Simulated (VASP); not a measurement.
# MgO (Fm-3m) in VASP: single point with PBE

Aim: the single point of MgO with PBE.

Program: VASP 6.6.1. These are calculated values, not measurements. Logs are shortened: lines on timing, memory, paths and dates and some standing lists are left out, and cuts for length are marked.

**1. The cell of the first run**

The structure is cubic, space group Fm-3m (No. 225). The conventional cell has a = 4.254 Å, b = 4.254 Å, c = 4.254 Å, α = 90.00°, β = 90.00°, γ = 90.00°. Within 2.8 Å of Mg (site symmetry m-3m) lie 6 O at 2.13 Å. Within 2.8 Å of O (site symmetry m-3m) lie 6 Mg at 2.13 Å.

**2. Single point, PBE**

The input, INCAR:

```
ALGO = Normal ; EDIFF = 1E-6
ENCUT = 600 ; GGA = PE
GGA_COMPAT = False ; ISIF = 2
ISMEAR = 0 ; LASPH = True
LCHARG = False ; LREAL = Auto
LWAVE = False ; NBANDS = 86
NELM = 120 ; PREC = Accurate
SIGMA = 0.01
```

The input, KPOINTS:

```
k-points
0
Gamma
  1 1 1
```

The input, POSCAR:

```
MgO
1.0
   -4.2543812303      4.2543812303      4.2543812303
    4.2543812303     -4.2543812303      4.2543812303
    4.2543812303      4.2543812303     -4.2543812303
Mg O
16 16
Direct
    0.0000000000      0.0000000000      0.0000000000
    0.0000000000      0.2500000000      0.7500000000
    0.0000000000      0.5000000000      0.5000000000
    0.0000000000      0.7500000000      0.2500000000
    0.2500000000      0.0000000000      0.7500000000
    0.2500000000      0.2500000000      0.5000000000
    0.2500000000      0.5000000000      0.2500000000
    0.2500000000      0.7500000000      0.0000000000
    0.5000000000      0.0000000000      0.5000000000
    0.5000000000      0.2500000000      0.2500000000
    0.5000000000      0.5000000000      0.0000000000
    0.5000000000      0.7500000000      0.7500000000
    0.7500000000      0.0000000000      0.2500000000
    0.7500000000      0.2500000000      0.0000000000
    0.7500000000      0.5000000000      0.7500000000
    0.7500000000      0.7500000000      0.5000000000
    0.0000000000      0.0000000000      0.5000000000
    0.0000000000      0.2500000000      0.2500000000
    0.0000000000      0.5000000000      0.0000000000
    0.0000000000      0.7500000000      0.7500000000
    0.2500000000      0.0000000000      0.2500000000
    0.2500000000      0.2500000000      0.0000000000
    0.2500000000      0.5000000000      0.7500000000
    0.2500000000      0.7500000000      0.5000000000
    0.5000000000      0.0000000000      0.0000000000
    0.5000000000      0.2500000000      0.7500000000
    0.5000000000      0.5000000000      0.5000000000
    0.5000000000      0.7500000000      0.2500000000
    0.7500000000      0.0000000000      0.7500000000
    0.7500000000      0.2500000000      0.5000000000
    0.7500000000      0.5000000000      0.2500000000
    0.7500000000      0.7500000000      0.0000000000
```

Potentials or basis: VASP PAW PBE potentials, release 64 (Mg, O).

On the command line:

```sh
> cat potpaw_PBE.64/Mg/POTCAR potpaw_PBE.64/O/POTCAR > POTCAR
> mpirun -np 1 vasp_gam > vasp.out
```

OUTCAR:

```text
EDIFF = 1E-6
   ENCUT = 600
   GGA = PE
   ISIF = 2
   ISMEAR = 0
   LASPH = True
   LREAL = Auto
   NELM = 120
   PREC = Accurate

 ion  position               nearest neighbor table
   1  0.000  0.000  0.000-  18 2.13  20 2.13  21 2.13  22 2.13  29 2.13  32 2.13  10 3.01  13 3.01
                            14 3.01   2 3.01   4 3.01   5 3.01   6 3.01   7 3.01   8 3.01  16 3.01
   2  0.000  0.250  0.750-  17 2.13  19 2.13  22 2.13  23 2.13  29 2.13  30 2.13  11 3.01  14 3.01
                            15 3.01   1 3.01   3 3.01   5 3.01   6 3.01   7 3.01   8 3.01  13 3.01
   3  0.000  0.500  0.500-  18 2.13  20 2.13  23 2.13  24 2.13  30 2.13  31 2.13  12 3.01  15 3.01
                            16 3.01   2 3.01   4 3.01   5 3.01   6 3.01   7 3.01   8 3.01  14 3.01
   4  0.000  0.750  0.250-  17 2.13  19 2.13  21 2.13  24 2.13  31 2.13  32 2.13   9 3.01  13 3.01
                            16 3.01   1 3.01   3 3.01   5 3.01   6 3.01   7 3.01   8 3.01  15 3.01
   5  0.250  0.000  0.750-  17 2.13  20 2.13  22 2.13  24 2.13  25 2.13  26 2.13  11 3.01  12 3.01
                            14 3.01   1 3.01   2 3.01   6 3.01   8 3.01   9 3.01  10 3.01   4 3.01
   6  0.250  0.250  0.500-  17 2.13  18 2.13  21 2.13  23 2.13  26 2.13  27 2.13  11 3.01  12 3.01
                            15 3.01   2 3.01   3 3.01   5 3.01   7 3.01   9 3.01  10 3.01   1 3.01
   7  0.250  0.500  0.250-  18 2.13  19 2.13  22 2.13  24 2.13  27 2.13  28 2.13  11 3.01  12 3.01
                            16 3.01   3 3.01   4 3.01   6 3.01   8 3.01   9 3.01  10 3.01   2 3.01
   8  0.250  0.750  0.000-  19 2.13  20 2.13  21 2.13  23 2.13  25 2.13  28 2.13  11 3.01  12 3.01
                            13 3.01   1 3.01   4 3.01   5 3.01   7 3.01   9 3.01  10 3.01   3 3.01
   9  0.500  0.000  0.500-  21 2.13  24 2.13  26 2.13  28 2.13  29 2.13  30 2.13  14 3.01  15 3.01
[... 17 lines left out ...]
  19  0.000  0.500  0.000-   2 2.13   4 2.13   7 2.13   8 2.13  14 2.13  15 2.13
  20  0.000  0.750  0.750-   1 2.13   3 2.13   5 2.13   8 2.13  15 2.13  16 2.13
  21  0.250  0.000  0.250-   1 2.13   4 2.13   6 2.13   8 2.13   9 2.13  10 2.13
  22  0.250  0.250  0.000-   1 2.13   2 2.13   5 2.13   7 2.13  10 2.13  11 2.13
[... 8 lines left out ...]
  31  0.750  0.500  0.250-   3 2.13   4 2.13  10 2.13  11 2.13  14 2.13  16 2.13
  32  0.750  0.750  0.000-   1 2.13   4 2.13  11 2.13  12 2.13  13 2.13  15 2.13

  LATTYP: Found a body centered cubic cell.
 ALAT       =     8.5087624606

  Lattice vectors:

 A1 = (  -4.2543812303,   4.2543812303,   4.2543812303)
 A2 = (   4.2543812303,  -4.2543812303,   4.2543812303)
 A3 = (   4.2543812303,   4.2543812303,  -4.2543812303)

Analysis of symmetry for initial positions (statically):
=====================================================================
 Subroutine PRICEL returns following result:

  LATTYP: Found a face centered cubic cell.
 ALAT       =     4.2543812303

  Lattice vectors:

 A1 = (   2.1271906152,  -2.1271906152,   0.0000000000)
 A2 = (   0.0000000000,  -2.1271906152,  -2.1271906152)
 A3 = (   2.1271906152,  -0.0000000000,  -2.1271906152)

  16 primitive cells build up your supercell.

 Routine SETGRP: Setting up the symmetry group for a
 body centered cubic supercell.

 Subroutine GETGRP returns: Found 48 space group operations
 (whereof 48 operations were pure point group operations)
 out of a pool of 48 trial point group operations.

The static configuration has the point symmetry O_h .

Analysis of symmetry for dynamics (positions and initial velocities):
=====================================================================
 Subroutine PRICEL returns following result:

  LATTYP: Found a face centered cubic cell.
 ALAT       =     4.2543812303

  Lattice vectors:

 A1 = (   2.1271906152,  -2.1271906152,   0.0000000000)
 A2 = (   0.0000000000,  -2.1271906152,  -2.1271906152)
 A3 = (   2.1271906152,  -0.0000000000,  -2.1271906152)

  16 primitive cells build up your supercell.

 Routine SETGRP: Setting up the symmetry group for a
 body centered cubic supercell.

 Subroutine GETGRP returns: Found 48 space group operations
 (whereof 48 operations were pure point group operations)
 out of a pool of 48 trial point group operations.

The dynamic configuration has the point symmetry O_h .

 Subroutine INISYM returns: Found 48 space group operations
 (whereof 48 operations are pure point group operations),
 and found    16 'primitive' translations

----------------------------------------------------------------------------------------

                                     Primitive cell

  volume of cell :      19.2508

  direct lattice vectors                    reciprocal lattice vectors
     2.127190615 -2.127190615  0.000000000     0.235051808 -0.235051808  0.235051808
     0.000000000 -2.127190615 -2.127190615    -0.235051808 -0.235051808 -0.235051808
     2.127190615 -0.000000000 -2.127190615     0.235051808  0.235051808 -0.235051808

  length of vectors
     3.008301818  3.008301818  3.008301818     0.407121674  0.407121674  0.407121674

  position of ions in fractional coordinates (direct lattice)
     0.000000000  0.000000000  0.000000000
     0.500000000  0.500000000  0.500000000

  ion indices of the primitive-cell ions
   primitive index   ion index
                 1           1
                 2          29

----------------------------------------------------------------------------------------

 KPOINTS: k-points

Automatic generation of k-mesh.
 Grid dimensions read from file:
 generate k-points for:    1    1    1

 Generating k-lattice:

  Cartesian coordinates                     Fractional coordinates (reciprocal lattice)
     0.000000000  0.117525904  0.117525904     1.000000000  0.000000000  0.000000000
     0.117525904  0.000000000  0.117525904     0.000000000  1.000000000  0.000000000
     0.117525904  0.117525904  0.000000000     0.000000000  0.000000000  1.000000000

  Length of vectors
     0.166206727  0.166206727  0.166206727

  Shift w.r.t. Gamma in fractional coordinates (k-lattice)
     0.000000000  0.000000000  0.000000000

 Subroutine IBZKPT returns following result:
 ===========================================

 Found      1 irreducible k-points:

 Following reciprocal coordinates:
            Coordinates               Weight
  0.000000  0.000000  0.000000      1.000000
   k-points           NKPTS =      1   k-points in BZ     NKDIM =      1   number of bands    NBANDS=     86
   number of dos      NEDOS =    301   number of ions     NIONS =     32
   total plane-waves  NPLWV = 216000
   dimension x,y,z NGX =    60 NGY =   60 NGZ =   60
   dimension x,y,z NGXF=   120 NGYF=  120 NGZF=  120
   ions per type =              16  16
   NGX,Y,Z   is equivalent  to a cutoff of  13.54, 13.54, 13.54 a.u.
   NGXF,Y,Z  is equivalent  to a cutoff of  27.07, 27.07, 27.07 a.u.
 SYSTEM =  unknown system
   PREC   = accura    normal or accurate (medium, high low for compatibility)
   ISTART =      0    job   : 0-new  1-cont  2-samecut
   ICHARG =      2    charge: 1-file 2-atom 10-const
   ISPIN  =      1    spin polarized calculation?
   LNONCOLLINEAR =      F non collinear calculations
   LSORBIT =      F    spin-orbit coupling
   LASPH  =      T    aspherical Exc in radial PAW
   ENCUT  =  600.0 eV  44.10 Ry    6.64 a.u.  14.72 14.72 14.72*2*pi/ulx,y,z
   NELM   =    120;   NELMIN=  2; NELMDL= -5     # of ELM steps
   EDIFF  = 0.1E-05   stopping-criterion for ELM
   LREAL  =      T    real-space projection
   EDIFFG = 0.1E-04   stopping-criterion for IOM
   NSW    =      0    number of steps for IOM
   IBRION =     -1    ionic relax: 0-MD 1-quasi-New 2-CG
   NFREE  =      0    steps in history (QN), initial steepest desc. (CG)
   ISIF   =      2    stress and relaxation
   ISYM   =      2    0-nonsym 1-usesym 2-fastsym
   POTIM  = 0.5000    time-step for ionic-motion
   TEBEG  =    0.0;   TEEND  =   0.0 temperature during run
   PSTRESS=    0.0 pullay stress
   NELECT =     128.0000    total number of electrons
   NUPDOWN=      -1.0000    fix difference up-down
   EMIN   =  10.00;   EMAX   =-10.00  energy-range for DOS
   EFERMI =   0.00;   METHOD = LEGACY
   ISMEAR =     0;   SIGMA  =   0.01  broadening in eV -4-tet -1-fermi 0-gaus
   EFERMI_NEDOS =   21; number of points for ismear=-14 and -15
   IALGO  =     38    algorithm
   IMIX   =      4    mixing-type and parameters
     AMIX     =   0.40;   BMIX     =  1.00
     AMIX_MAG =   1.60;   BMIX_MAG =  1.00
  volume/ion in A,a.u.               =       9.63        64.96
  Fermi-wavevector in a.u.,A,eV,Ry     =   1.221673  2.308628 20.306500  1.492486
  Thomas-Fermi vector in A             =   2.356847
   LORBIT       =      0    0 simple, 1 ext, 2 COOP (PROOUT), +10 PAW based schemes
   GGA     = PE    functional components
   LHFCALC =     F    Hartree Fock is set to
   AEXX    =    0.0000 exact exchange contribution
   IVDW    =     0    specifies the selected vdW correction
   LEPSILON=     F    determine dielectric tensor
   LRPA    =     F    only Hartree local field effects (RPA)
 non-spin polarized calculation
 Gauss-broadening in eV      SIGMA  =   0.01
  energy-cutoff  :      600.00
  volume of cell :      308.01
 maximum number of plane-waves:      5093
 NGX is ok and might be reduce to    60

 number of electron     128.0000054 magnetization

 Free energy of the ion-electron system (eV)
  ---------------------------------------------------
  ext. energy  EPLUGINS =         0.00000000
  ---------------------------------------------------
  free energy    TOTEN  =      -190.04714650 eV

  energy without entropy =     -190.04714650  energy(sigma->0) =     -190.04714650

 E-fermi :   3.0976     XC(G=0): -10.9314

 val. band max:        2.9953440035   @ k =   0.0000   0.0000   0.0000
 cond. band min:       7.4185559519   @ k =   0.0000   0.0000   0.0000
 fundamental gap:      4.4232119484
 Fermi energy:         3.0976384588

 k-point     1 :       0.0000    0.0000    0.0000
  band No.  band energies     occupation
      1     -14.1202      2.00000
      2     -12.9736      2.00000
      3     -12.9736      2.00000
      4     -12.9736      2.00000
      5     -12.9736      2.00000
      6     -12.9736      2.00000
[... 68 lines left out ...]
     75      12.1859      0.00000
     76      12.1859      0.00000
 [bands above 76 left out]

------------------------ aborting loop because EDIFF is reached ----------------------------------------

  FORCE on cell =-STRESS in cart. coord.  units (eV):
  Direction    XX          YY          ZZ          XY          YZ          ZX
  --------------------------------------------------------------------------------------
  -------------------------------------------------------------------------------------
  Total       -2.7825723     -2.7825723     -2.7825723      0.0000000      0.0000000     -0.0000000
  in kB      -14.4739758    -14.4739758    -14.4739758      0.0000000      0.0000000     -0.0000000
  external PRESSURE =     -14.4739758 kB  Pullay stress =       0.0000000 kB

 VOLUME and BASIS-vectors are now :
 -----------------------------------------------------------------------------
  energy-cutoff  :      600.00
  volume of cell :      308.01
      direct lattice vectors                 reciprocal lattice vectors
    -4.254381230  4.254381230  4.254381230     0.000000000  0.117525904  0.117525904
     4.254381230 -4.254381230  4.254381230     0.117525904  0.000000000  0.117525904
     4.254381230  4.254381230 -4.254381230     0.117525904  0.117525904  0.000000000

 POSITION                                       TOTAL-FORCE (eV/Angst)
 -----------------------------------------------------------------------------------
      0.00000      0.00000      0.00000        -0.000000     -0.000000      0.000000
      4.25438      2.12719     -2.12719         0.000000      0.000000     -0.000000
      4.25438      0.00000      0.00000         0.000000      0.000000     -0.000000
      4.25438     -2.12719      2.12719         0.000000      0.000000     -0.000000
      2.12719      4.25438     -2.12719         0.000000      0.000000      0.000000
      2.12719      2.12719      0.00000        -0.000000      0.000000     -0.000000
[... 24 lines left out ...]
      0.00000      2.12719      4.25438         0.000000     -0.000000     -0.000000
      0.00000      0.00000      6.38157         0.000000     -0.000000      0.000000
 -----------------------------------------------------------------------------------
    total drift:                               -0.000000     -0.000000      0.000000

  FREE ENERGIE OF THE ION-ELECTRON SYSTEM (eV)
  ---------------------------------------------------
  free  energy   TOTEN  =      -190.0471465001 eV

  energy  without entropy=     -190.0471465001  energy(sigma->0) =     -190.04714650
```

Wall time 1.7 min (1 thread of Intel Xeon (Emerald Rapids), shared host); peak memory 0.45 GiB.

Results:

| Property | Result |
| --- | --- |
| Free energy | -190.0471 eV |
| Pressure | -1.4 GPa |
| Band gap on the k mesh | 4.42 eV |

Caveat: the k points lie up to 1.04 Å⁻¹ apart; an odd mesh through Γ misses points on the zone boundary, where band edges can lie.
